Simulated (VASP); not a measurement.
# P3N in VASP: a series of runs

Runs on P3N. Level: PBE. Tasks: single point, relaxation of cell and atoms.

Everything below comes from runs of VASP 6.6.1. Logs are shortened: lines on timing, memory, paths and dates and some standing lists are left out, and cuts for length are marked.

## 1. The cell of the first run

The typed cell holds 4 atoms: a = 5.836 Å, b = 5.836 Å, c = 4.896 Å, α = 90.00°, β = 90.00°, γ = 120.00°.

The cell was generated, and may not be a known phase.

## 2. Single point, PBE

Input file INCAR:

```
SYSTEM = P3N
PREC = Accurate
ENCUT = 520
EDIFF = 1E-6
ISMEAR = 0
SIGMA = 0.1
LREAL = .FALSE.
LASPH = .TRUE.
NELM = 60
ALGO = Normal
ISIF = 2
LWAVE = .FALSE.
LCHARG = .FALSE.
GGA = PE
NBANDS = 18
```

Input file KPOINTS:

```
regular mesh
0
G
  6 6 4
  0 0 0
```

Input file POSCAR:

```
P3N
1.0
    5.8363268630      0.0000000000      0.0000000000
   -2.9181634315      5.0544073281      0.0000000000
    0.0000000000      0.0000000000      4.8963333660
P N
3 1
Direct
    0.4531369525      0.1202644940      0.8264387638
    0.8797355060      0.3328724585      0.8264387638
    0.6671275415      0.5468630475      0.8264387638
    0.6666666667      0.3333333333      0.1011741227
```

Potentials or basis: VASP PAW PBE potentials, release 64 (P, N).

Command:

```bash
$ cat potpaw_PBE.64/P/POTCAR potpaw_PBE.64/N/POTCAR > POTCAR
$ mpirun -np 1 vasp_std > vasp.out
```

OUTCAR:

```text
SYSTEM = P3N
   PREC = Accurate
   ENCUT = 520
   EDIFF = 1E-6
   ISMEAR = 0
   LREAL = .FALSE.
   LASPH = .TRUE.
   NELM = 60
   ISIF = 2
   GGA = PE

 ion  position               nearest neighbor table
   1  0.453  0.120  0.826-   4 1.83   3 2.16   2 2.16
   2  0.880  0.333  0.826-   4 1.83   3 2.16   1 2.16
   3  0.667  0.547  0.826-   4 1.83   1 2.16   2 2.16
   4  0.667  0.333  0.101-   2 1.83   1 1.83   3 1.83

  LATTYP: Found a hexagonal cell.
 ALAT       =     5.8363268630
 C/A-ratio  =     0.8389409094

  Lattice vectors:

 A1 = (   5.8363268630,   0.0000000000,   0.0000000000)
 A2 = (  -2.9181634315,   5.0544073281,   0.0000000000)
 A3 = (   0.0000000000,   0.0000000000,   4.8963333660)

Analysis of symmetry for initial positions (statically):
=====================================================================
 Subroutine PRICEL returns:
 Original cell was already a primitive cell.

 Routine SETGRP: Setting up the symmetry group for a
 hexagonal supercell.

 Subroutine GETGRP returns: Found  3 space group operations
 (whereof  3 operations were pure point group operations)
 out of a pool of 24 trial point group operations.

The static configuration has the point symmetry C_3 .

Analysis of symmetry for dynamics (positions and initial velocities):
=====================================================================
 Subroutine PRICEL returns:
 Original cell was already a primitive cell.

 Routine SETGRP: Setting up the symmetry group for a
 hexagonal supercell.

 Subroutine GETGRP returns: Found  3 space group operations
 (whereof  3 operations were pure point group operations)
 out of a pool of 24 trial point group operations.

The dynamic configuration has the point symmetry C_3 .

 Subroutine INISYM returns: Found  3 space group operations
 (whereof  3 operations are pure point group operations),
 and found     1 'primitive' translations

----------------------------------------------------------------------------------------

                                     Primitive cell

  volume of cell :     144.4378

  direct lattice vectors                    reciprocal lattice vectors
     5.836326863  0.000000000  0.000000000     0.171340643  0.098923567  0.000000000
    -2.918163432  5.054407328  0.000000000     0.000000000  0.197847133  0.000000000
     0.000000000  0.000000000  4.896333366     0.000000000  0.000000000  0.204234460

  length of vectors
[... 88 lines left out ...]
   EDIFFG = 0.1E-04   stopping-criterion for IOM
   NSW    =      0    number of steps for IOM
   IBRION =     -1    ionic relax: 0-MD 1-quasi-New 2-CG
   NFREE  =      0    steps in history (QN), initial steepest desc. (CG)
   ISIF   =      2    stress and relaxation
   ISYM   =      2    0-nonsym 1-usesym 2-fastsym
   POTIM  = 0.5000    time-step for ionic-motion
   TEBEG  =    0.0;   TEEND  =   0.0 temperature during run
   PSTRESS=    0.0 pullay stress
   NELECT =      20.0000    total number of electrons
   NUPDOWN=      -1.0000    fix difference up-down
   EMIN   =  10.00;   EMAX   =-10.00  energy-range for DOS
   EFERMI =   0.00;   METHOD = LEGACY
   ISMEAR =     0;   SIGMA  =   0.10  broadening in eV -4-tet -1-fermi 0-gaus
   EFERMI_NEDOS =   21; number of points for ismear=-14 and -15
   IALGO  =     38    algorithm
   IMIX   =      4    mixing-type and parameters
     AMIX     =   0.40;   BMIX     =  1.00
     AMIX_MAG =   1.60;   BMIX_MAG =  1.00
  volume/ion in A,a.u.               =      36.11       243.68
  Fermi-wavevector in a.u.,A,eV,Ry     =   0.846950  1.600504  9.759795  0.717325
  Thomas-Fermi vector in A             =   1.962379
   LORBIT       =      0    0 simple, 1 ext, 2 COOP (PROOUT), +10 PAW based schemes
   GGA     = PE    functional components
   LHFCALC =     F    Hartree Fock is set to
   AEXX    =    0.0000 exact exchange contribution
   IVDW    =     0    specifies the selected vdW correction
   LEPSILON=     F    determine dielectric tensor
   LRPA    =     F    only Hartree local field effects (RPA)
 non-spin polarized calculation
 Gauss-broadening in eV      SIGMA  =   0.10
  energy-cutoff  :      520.00
  volume of cell :      144.44
 maximum number of plane-waves:      3912
 NGX is ok and might be reduce to    48

 number of electron      20.0000002 magnetization

 Free energy of the ion-electron system (eV)
  ---------------------------------------------------
  ext. energy  EPLUGINS =         0.00000000
  ---------------------------------------------------
  free energy    TOTEN  =       -22.73767768 eV

  energy without entropy =      -22.73767768  energy(sigma->0) =      -22.73767768

 E-fermi :  -1.2104     XC(G=0):  -6.1347

 val. band max:       -1.6929526599   @ k =   0.5000  -0.0000   0.5000
 cond. band min:       1.4875904948   @ k =   0.0000   0.0000   0.5000
 fundamental gap:      3.1805431547
 Fermi energy:        -1.2104479878

 k-point     1 :       0.0000    0.0000    0.0000
  band No.  band energies     occupation
      1     -18.7051      2.00000
      2     -10.1432      2.00000
      3      -9.2123      2.00000
      4      -9.2123      2.00000
      5      -5.1536      2.00000
      6      -3.5312      2.00000
[... 481 lines left out ...]
      5      -4.8270      2.00000
      6      -3.6603      2.00000
[... 10 lines left out ...]
     17       6.4894      0.00000
     18       7.3642      0.00000

 [... further k-points ...]

------------------------ aborting loop because EDIFF is reached ----------------------------------------

  FORCE on cell =-STRESS in cart. coord.  units (eV):
  Direction    XX          YY          ZZ          XY          YZ          ZX
  --------------------------------------------------------------------------------------
  -------------------------------------------------------------------------------------
  Total       -0.1025947     -0.1025947     -0.0668804     -0.0000000      0.0000000     -0.0000000
  in kB       -1.1380327     -1.1380327     -0.7418709     -0.0000001      0.0000000     -0.0000000
  external PRESSURE =      -1.0059788 kB  Pullay stress =       0.0000000 kB

 VOLUME and BASIS-vectors are now :
 -----------------------------------------------------------------------------
  energy-cutoff  :      520.00
  volume of cell :      144.44
      direct lattice vectors                 reciprocal lattice vectors
     5.836326863  0.000000000  0.000000000     0.171340643  0.098923567  0.000000000
    -2.918163432  5.054407328  0.000000000     0.000000000  0.197847133  0.000000000
     0.000000000  0.000000000  4.896333366     0.000000000  0.000000000  0.204234460

 POSITION                                       TOTAL-FORCE (eV/Angst)
 -----------------------------------------------------------------------------------
      2.29370      0.60787      4.04652         0.053627      0.092024      0.019355
      4.16305      1.68247      4.04652        -0.106508      0.000430      0.019355
      2.29774      2.76407      4.04652         0.052882     -0.092454      0.019355
      2.91816      1.68480      0.49538         0.000000      0.000000     -0.058065
 -----------------------------------------------------------------------------------
    total drift:                               -0.000000      0.000000     -0.000334

  FREE ENERGIE OF THE ION-ELECTRON SYSTEM (eV)
  ---------------------------------------------------
  free  energy   TOTEN  =       -22.7376776791 eV

  energy  without entropy=      -22.7376776791  energy(sigma->0) =      -22.73767768
```

OSZICAR:

```text
N       E                     dE             d eps       ncg     rms          rms(c)
DAV:   1     0.998620328229E+02    0.99862E+02   -0.76692E+03  1080   0.874E+02
DAV:   2    -0.134436921236E+02   -0.11331E+03   -0.10917E+03  1414   0.167E+02
DAV:   3    -0.243572197633E+02   -0.10914E+02   -0.10776E+02  1458   0.581E+01
DAV:   4    -0.245609638414E+02   -0.20374E+00   -0.20346E+00  1420   0.949E+00
DAV:   5    -0.245656887283E+02   -0.47249E-02   -0.47236E-02  1490   0.131E+00    0.137E+01
DAV:   6    -0.228348153140E+02    0.17309E+01   -0.51066E+00  1634   0.194E+01    0.634E+00
DAV:   7    -0.227683432605E+02    0.66472E-01   -0.10701E+00  1230   0.729E+00    0.426E+00
DAV:   8    -0.227593204563E+02    0.90228E-02   -0.42393E-01  1396   0.374E+00    0.127E+00
DAV:   9    -0.227354299040E+02    0.23891E-01   -0.93161E-02  1620   0.265E+00    0.470E-01
DAV:  10    -0.227373285916E+02   -0.18987E-02   -0.18839E-02  1152   0.856E-01    0.204E-01
DAV:  11    -0.227376333508E+02   -0.30476E-03   -0.86447E-04  1268   0.193E-01    0.101E-01
DAV:  12    -0.227376848557E+02   -0.51505E-04   -0.31638E-04  1134   0.130E-01    0.264E-02
DAV:  13    -0.227376834086E+02    0.14471E-05   -0.40979E-05  1432   0.470E-02    0.201E-02
DAV:  14    -0.227376778844E+02    0.55242E-05   -0.19078E-05  1162   0.331E-02    0.318E-03
DAV:  15    -0.227376776791E+02    0.20527E-06   -0.18201E-06  1334   0.110E-02
   1 F= -.22737678E+02 E0= -.22737678E+02  d E =-.151176E-12
```

stdout:

```text
POSCAR found type information on POSCAR P N
 POSCAR found :  2 types and       4 ions
 scaLAPACK will be used
 LDA part: xc-table for (Slater+PW92), standard interpolation
 POSCAR, INCAR and KPOINTS ok, starting setup
 FFT: planning ... GRIDC
 FFT: planning ... GRID_SOFT
 FFT: planning ... GRID
 WAVECAR not read
 entering main loop
```

Wall time 1.7 min (1 thread of Intel Xeon Platinum 8259CL at 2.50GHz (Skylake/Cascade Lake), shared host); peak memory 0.29 GiB.

Results:

```
Free energy            : -22.7377 eV
Pressure               : -0.1 GPa
Largest force          : 0.108 eV/Å
Band gap on the k mesh : 3.18 eV (least direct gap 3.43 eV)
```

Forces in eV/Å, atoms in the order of the input:
```
P    0.054  0.092  0.019
P   -0.107  0.000  0.019
P    0.053 -0.092  0.019
N    0.000  0.000 -0.058
```

Levels at points of the mesh, in eV from the valence-band top:
| k point | band 6 | band 7 | band 8 | band 9 | band 10 | band 11 | band 12 | band 13 | band 14 | band 15 |
| --- | --- | --- | --- | --- | --- | --- | --- | --- | --- | --- |
| (0.00, 0.00, 0.00) | -1.84 | -1.84 | -1.05 | -0.41 | -0.41 | 3.66 | 4.68 | 5.00 | 5.00 | 6.84 |
| (0.50, 0.00, 0.00) | -1.91 | -1.90 | -0.88 | -0.35 | -0.07 | 3.60 | 4.46 | 5.11 | 5.27 | 5.70 |
| (0.00, 0.00, 0.50) | -1.94 | -1.94 | -0.52 | -0.52 | -0.25 | 3.18 | 3.79 | 4.97 | 4.97 | 7.59 |
| (0.50, 0.00, 0.50) | -2.08 | -1.98 | -0.62 | -0.15 | 0.00 | 3.47 | 3.84 | 4.67 | 5.19 | 6.27 |

Caveat: this functional lacks dispersion, which holds the molecules together, so the pressure and a relaxed volume are unreliable; this functional lacks dispersion, which binds layers or chains, so the pressure and a relaxed spacing across them are unreliable. A k mesh can miss the band edges.

## 3. Single point, PBE

This run uses another cell than the first one, of 38.68 Å³/atom.

Input file INCAR:

```
PREC = Accurate
ENCUT = 520
EDIFF = 1E-7
ISMEAR = 0
SIGMA = 0.02
LREAL = F
LASPH = T
NELM = 60
ALGO = Normal
ISIF = 2
LWAVE = F
LCHARG = F
GGA = PE
NBANDS = 18
```

Input file KPOINTS:

```
Automatic mesh
0
Gamma
  6 6 6
```

Input file POSCAR:

```
P3N
1.0
    6.0178819420      0.0000000000      0.0000000000
   -3.0089409710      5.2116386387      0.0000000000
    0.0000000000      0.0000000000      4.9329172134
P N
3 1
Direct
    0.7930174781      0.7930174781      0.8269218338
    0.2069825219      0.0000000000      0.8269218338
    0.0000000000      0.2069825219      0.8269218338
    0.0000000000      0.0000000000      0.0997249126
```

Potentials or basis: VASP PAW PBE potentials, release 64 (P, N).

Command:

```bash
$ cat potpaw_PBE.64/P/POTCAR potpaw_PBE.64/N/POTCAR > POTCAR
$ mpirun -np 1 vasp_std > vasp.out
```

OUTCAR:

```text
PREC = Accurate
   ENCUT = 520
   EDIFF = 1E-7
   ISMEAR = 0
   LREAL = F
   LASPH = T
   NELM = 60
   ISIF = 2
   GGA = PE

 ion  position               nearest neighbor table
   1  0.793  0.793  0.827-   4 1.83   3 2.16   2 2.16
   2  0.207  0.000  0.827-   4 1.83   3 2.16   1 2.16
   3  0.000  0.207  0.827-   4 1.83   1 2.16   2 2.16
   4  0.000  0.000  0.100-   1 1.83   3 1.83   2 1.83

  LATTYP: Found a hexagonal cell.
 ALAT       =     6.0178819420
 C/A-ratio  =     0.8197098682

  Lattice vectors:

 A1 = (   6.0178819420,   0.0000000000,   0.0000000000)
 A2 = (  -3.0089409710,   5.2116386387,   0.0000000000)
 A3 = (   0.0000000000,   0.0000000000,   4.9329172134)

Analysis of symmetry for initial positions (statically):
=====================================================================
 Subroutine PRICEL returns:
 Original cell was already a primitive cell.

 Routine SETGRP: Setting up the symmetry group for a
 hexagonal supercell.

 Subroutine GETGRP returns: Found  6 space group operations
 (whereof  6 operations were pure point group operations)
[... 169 lines left out ...]
 E-fermi :  -1.8996     XC(G=0):  -5.8835

 val. band max:       -2.0475929739   @ k =   0.5000   0.0000   0.5000
 cond. band min:       1.2570300387   @ k =   0.0000   0.0000   0.5000
 fundamental gap:      3.3046230127
 Fermi energy:        -1.8995708367

 k-point     1 :       0.0000    0.0000    0.0000
  band No.  band energies     occupation
      1     -18.9944      2.00000
      2     -10.4354      2.00000
      3      -9.5450      2.00000
      4      -9.5450      2.00000
      5      -5.3599      2.00000
      6      -3.8403      2.00000
[... 481 lines left out ...]
      5      -4.7893      2.00000
      6      -4.0050      2.00000
[... 10 lines left out ...]
     17       5.6919      0.00000
     18       6.0037      0.00000

 [... further k-points ...]

------------------------ aborting loop because EDIFF is reached ----------------------------------------

  FORCE on cell =-STRESS in cart. coord.  units (eV):
  Direction    XX          YY          ZZ          XY          YZ          ZX
  --------------------------------------------------------------------------------------
  -------------------------------------------------------------------------------------
  Total       -0.2633046     -0.2633046     -0.1288155      0.0000000      0.0000000      0.0000000
  in kB       -2.7267618     -2.7267618     -1.3340034      0.0000000      0.0000000      0.0000000
  external PRESSURE =      -2.2625090 kB  Pullay stress =       0.0000000 kB

 VOLUME and BASIS-vectors are now :
 -----------------------------------------------------------------------------
  energy-cutoff  :      520.00
  volume of cell :      154.71
      direct lattice vectors                 reciprocal lattice vectors
     6.017881942  0.000000000  0.000000000     0.166171422  0.095939115  0.000000000
    -3.008940971  5.211638639  0.000000000     0.000000000  0.191878231  0.000000000
     0.000000000  0.000000000  4.932917213     0.000000000  0.000000000  0.202719802

 POSITION                                       TOTAL-FORCE (eV/Angst)
 -----------------------------------------------------------------------------------
      2.38614      4.13292      4.07914         0.067605      0.117095      0.026540
      1.24560      0.00000      4.07914        -0.135210      0.000000      0.026540
     -0.62280      1.07872      4.07914         0.067605     -0.117095      0.026540
      0.00000      0.00000      0.49193        -0.000000      0.000000     -0.079620
 -----------------------------------------------------------------------------------
    total drift:                               -0.000000     -0.000000      0.000085

  FREE ENERGIE OF THE ION-ELECTRON SYSTEM (eV)
  ---------------------------------------------------
  free  energy   TOTEN  =       -22.7419062349 eV

  energy  without entropy=      -22.7419062349  energy(sigma->0) =      -22.74190623
```

OSZICAR:

```text
N       E                     dE             d eps       ncg     rms          rms(c)
DAV:   1     0.871132263800E+02    0.87113E+02   -0.72481E+03  1224   0.856E+02
DAV:   2    -0.151317220839E+02   -0.10224E+03   -0.98075E+02  1598   0.156E+02
DAV:   3    -0.244195184575E+02   -0.92878E+01   -0.91662E+01  1674   0.518E+01
DAV:   4    -0.245776582601E+02   -0.15814E+00   -0.15790E+00  1610   0.792E+00
DAV:   5    -0.245811603022E+02   -0.35020E-02   -0.35011E-02  1666   0.108E+00    0.136E+01
DAV:   6    -0.228463478178E+02    0.17348E+01   -0.51770E+00  1858   0.194E+01    0.633E+00
DAV:   7    -0.227749809410E+02    0.71367E-01   -0.10696E+00  1418   0.727E+00    0.426E+00
DAV:   8    -0.227643406545E+02    0.10640E-01   -0.43391E-01  1572   0.376E+00    0.126E+00
DAV:   9    -0.227397093135E+02    0.24631E-01   -0.97251E-02  1908   0.267E+00    0.460E-01
DAV:  10    -0.227415692224E+02   -0.18599E-02   -0.19378E-02  1318   0.866E-01    0.207E-01
DAV:  11    -0.227418850890E+02   -0.31587E-03   -0.88363E-04  1414   0.194E-01    0.106E-01
DAV:  12    -0.227419192292E+02   -0.34140E-04   -0.37499E-04  1290   0.141E-01    0.288E-02
DAV:  13    -0.227419159285E+02    0.33007E-05   -0.46993E-05  1588   0.505E-02    0.216E-02
DAV:  14    -0.227419064316E+02    0.94969E-05   -0.21589E-05  1304   0.352E-02    0.352E-03
DAV:  15    -0.227419061564E+02    0.27520E-06   -0.25632E-06  1778   0.121E-02    0.233E-03
DAV:  16    -0.227419062349E+02   -0.78544E-07   -0.13122E-07  1094   0.307E-03
   1 F= -.22741906E+02 E0= -.22741906E+02  d E =-.254713E-27
```

Run time: 2.4 min. Hardware: 1 thread of Intel Xeon Platinum 8259CL at 2.50GHz (Skylake/Cascade Lake), shared host; peak memory 0.31 GiB.

What came out:

```
Free energy            : -22.7419 eV
Pressure               : -0.2 GPa
Largest force          : 0.138 eV/Å
Band gap on the k mesh : 3.30 eV (least direct gap 3.50 eV)
```

Forces in eV/Å, atoms in the order of the input:
```
P    0.068  0.117  0.027
P   -0.135  0.000  0.027
P    0.068 -0.117  0.027
N    0.000  0.000 -0.080
```

Levels at points of the mesh, in eV from the valence-band top:
```
           k point  band 6  band 7  band 8  band 9  band 10  band 11  band 12  band 13  band 14  band 15
(0.00, 0.00, 0.00)   -1.79   -1.79   -0.95   -0.35    -0.35     3.87     4.76     4.95     4.95     6.74
(0.50, 0.00, 0.00)   -1.85   -1.84   -0.80   -0.33    -0.09     3.70     4.51     5.10     5.24     5.69
(0.00, 0.00, 0.50)   -1.89   -1.89   -0.45   -0.45    -0.20     3.30     4.01     4.91     4.91     7.51
(0.50, 0.00, 0.50)   -2.00   -1.94   -0.53   -0.17     0.00     3.59     3.90     4.64     5.16     6.26
```

Caveat: this functional lacks dispersion, which holds the molecules together, so the pressure and a relaxed volume are unreliable; this functional lacks dispersion, which binds layers or chains, so the pressure and a relaxed spacing across them are unreliable. A k mesh can miss the band edges.

(Part 1 of 2 ends here.)
